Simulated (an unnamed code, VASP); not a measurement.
# Co: VASP beside the unnamed code

The input INCAR:

```
SYSTEM = Co
  PREC = Accurate
  ENCUT = 520
  EDIFF = 1E-6
  ISMEAR = 1
  SIGMA = 0.01
  LREAL = .False.
  LASPH = .True.
  NELM = 150
  ALGO = Normal
  ISIF = 2
  LWAVE = .False.
  LCHARG = .False.
  ISPIN = 2
  MAGMOM = 1.558 1.558
  LORBIT = 11
  LMAXMIX = 4
  GGA = CA
  NBANDS = 20
```

The input KPOINTS:

```
Automatic mesh
0
Gamma
  15 15 8
  0 0 0
```

Contents of POSCAR:

```
Co
1.0
    2.4273810165      0.0000000000      0.0000000000
   -1.2136905082      2.1021736250      0.0000000000
    0.0000000000      0.0000000000      3.9230481332
Co
2
Direct
    0.3333333333      0.6666666667      0.2500000000
    0.6666666667      0.3333333333      0.7500000000
```

Input for the unnamed code:

```yaml
crystal:
  lattice:
    - [2.4273810165, 0.0, 0.0]
    - [-1.2136905082, 2.102173625, 0.0]
    - [0.0, 0.0, 3.9230481332]
  atoms:
    - { symbol: Co, position: [0.3333333333, 0.6666666667, 0.25], spin: 1.558 }
    - { symbol: Co, position: [0.6666666667, 0.3333333333, 0.75], spin: 1.558 }
hamiltonian:
  xc: lda
  pseudopotentials:
    kind: paw
    paw:
      Co: "pseudopotentials/Co.paw"
basis:
  ecutwfc: 420
  fft_grid_basis: typed
kpoints:
  mp_grid: { grid: [15, 15, 8], shift: [0, 0, 0] }
magnetization:
  spin_polarized: true
scf:
  occupations: { method: methfessel_paxton, width: 0.01 }
  lower_state_search: "off"
output:
  stress: true
  write_density: true
  write_potential: true
  elf: true
  volumetric_format: npy
```

Alike in both runs: task single point; functional LDA; k mesh 15 × 15 × 8; occupations methfessel-paxton of order 1, width 0.01 eV; collinear spin.

```csv
,VASP,unnamed code
version,VASP 6.6.1,unnamed code
potentials or method,"VASP PAW LDA potentials, release 64 (Co), cutoff 520 eV","plane waves (420 eV) with PAW, scalar-relativistic"
valence electrons in the cell,18,34
```

|  | VASP | unnamed code | unnamed code less VASP |
| --- | --- | --- | --- |
| pressure (GPa) | -0.8 | 0.5 | +1.30 |
| traceless stress, the component that is largest in VASP (GPa) | -0.89 | -0.61 | +0.283 |
| net moment per atom (μB) | 1.51 | 1.54 | +0.031 |
| size of the moment on the site where the two differ most (μB) | 1.50 | 1.59 | +0.083 |

LDA's correlation is that of Perdew and Zunger in VASP and of Perdew and Wang (1992) in the unnamed code. Site moments also hang on the region over which each program counts them. VASP's potentials hold 18 valence electrons a cell and the unnamed code's 34, so a difference there can come from the potentials and not from the codes. The unnamed code's warnings: stability check not made.

Run times:

|  | VASP | unnamed code |
| --- | --- | --- |
| wall time | not given | 8.4 s |
| run on | 1 core | 2 threads |
| processor | Intel Xeon 6975P-C | Arm Neoverse V1 |
| launch command | `mpirun -np 1 vasp_std > vasp.out` | `dft run input.yaml --threads 2 --pin off --max-ram 5120MiB --backend cpu --events-out ev --progress --plain --runs-dir out` |

Each time is that of a single run on a host shared with other jobs, which can slow it. A time includes anything else that the run computed. The unnamed code was a development build. These times show the scale of the cost.
